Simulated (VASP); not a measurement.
Wanted: the native input for a VASP 6.6.1 run.

| Property | Result |
| --- | --- |
| Task | single point |
| Functional | PBE |
| Potentials or basis | VASP PAW PBE potentials, release 64 (Mg, Zr_sv, O) |
| Cutoff | 520 eV |
| k mesh | 4 × 4 × 4 |
| Occupations | gaussian, width 0.1 eV |
| Spin | no spin polarisation |
| Dipole correction | no |
| Further INCAR settings | ALGO = Normal; EDIFF = 1e-06; NBANDS = 27 |

The structure of MgZr2O2 lies in POSCAR:

```
MgZr2O2
1.0
    5.8192075490      0.0000000000      0.0000000000
    0.0000000000      5.8192075490      0.0000000000
    0.0000000000      0.0000000000      3.9921108458
Mg Zr O
1 2 2
Direct
    0.5000000000      0.5000000000      0.5000000000
    0.0000000000      0.5000000000      0.5000000000
    0.5000000000      0.0000000000      0.5000000000
    0.0000000000      0.5000000000      0.0000000000
    0.5000000000      0.0000000000      0.0000000000
```

The cell was generated, and may not be a known phase.

These files were run (other wordings do the same):

INCAR

```
PREC = Accurate
ENCUT = 520
EDIFF = 1E-6
ISMEAR = 0
SIGMA = 0.1
LREAL = F
LASPH = T
NELM = 100
ALGO = Normal
ISIF = 2
LWAVE = F
LCHARG = F
GGA = PE
NBANDS = 27
```

KPOINTS

```
regular mesh
0
Gamma
  4 4 4
```

Potentials or basis: VASP PAW PBE potentials, release 64 (Mg, Zr_sv, O).

Launch:

```bash
$ cat potpaw_PBE.64/Mg/POTCAR potpaw_PBE.64/Zr_sv/POTCAR potpaw_PBE.64/O/POTCAR > POTCAR
$ mpirun -np 1 vasp_std > vasp.out
```

Results of the run:

The pressure is 0.3 GPa and the band gap on the k mesh is zero (bands 19 and 20 overlap by 0.20 eV).

Caveat: the k points lie up to 0.39 Å⁻¹ apart.

It took 61 s on 1 thread of Intel Xeon 8481C (shared host), peak memory 0.28 GiB.
